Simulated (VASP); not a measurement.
Wanted: the native input for a VASP 6.6.1 run.

| Quantity | Value |
| --- | --- |
| Task | single point |
| Functional | PBE |
| Potentials or basis | VASP PAW PBE potentials, release 64 (Ge_d, S) |
| Cutoff | 500 eV |
| k mesh | 3 × 3 × 4 |
| Occupations | gaussian, width 0.2 eV |
| Spin | no spin polarisation |
| Dipole correction | no |
| Further INCAR settings | ALGO = Normal; EDIFF = 1e-06; NBANDS = 39 |

The structure of Ge4S lies in POSCAR:

```
Ge4S
1.0
    5.3842642542      0.0000000000      0.0000000000
    0.0000000000      5.3842642542      0.0000000000
    0.0000000000      0.0000000000      5.2167673032
Ge S
4 1
Direct
    0.2615620823      0.2615620823      0.2143019572
    0.7384379177      0.7384379177      0.2143019572
    0.7384379177      0.2615620823      0.2143019572
    0.2615620823      0.7384379177      0.2143019572
    0.5000000000      0.5000000000      0.8758227311
```

The cell was generated, and may not be a known phase.

One way to write it, as run:

INCAR

```
SYSTEM = Ge4S
PREC = Accurate
ENCUT = 500
EDIFF = 1E-6
ISMEAR = 0
SIGMA = 0.2
LREAL = .FALSE.
LASPH = .TRUE.
NELM = 120
ALGO = Normal
ISIF = 2
LWAVE = .FALSE.
LCHARG = .FALSE.
GGA = PE
NBANDS = 39
GGA_COMPAT = .FALSE.
```

KPOINTS

```
Automatic mesh
0
G
  3 3 4
  0 0 0
```

Potentials or basis: VASP PAW PBE potentials, release 64 (Ge_d, S).

Run with:

```bash
$ cat potpaw_PBE.64/Ge_d/POTCAR potpaw_PBE.64/S/POTCAR > POTCAR
$ mpirun -np 1 vasp_std > vasp.out
```

It gave:

```yaml
Pressure: 0.3 GPa
Largest_force: 0.020 eV/Å
Band_gap_on_the_k_mesh: zero (bands 31 and 32 overlap by 1.15 eV)
```

Caveat: the k points lie up to 0.39 Å⁻¹ apart, too coarse for converged energies and pressures of a metal.

Wall time 51 s on 1 thread of Intel Xeon 8481C (shared host), peak memory 0.25 GiB.
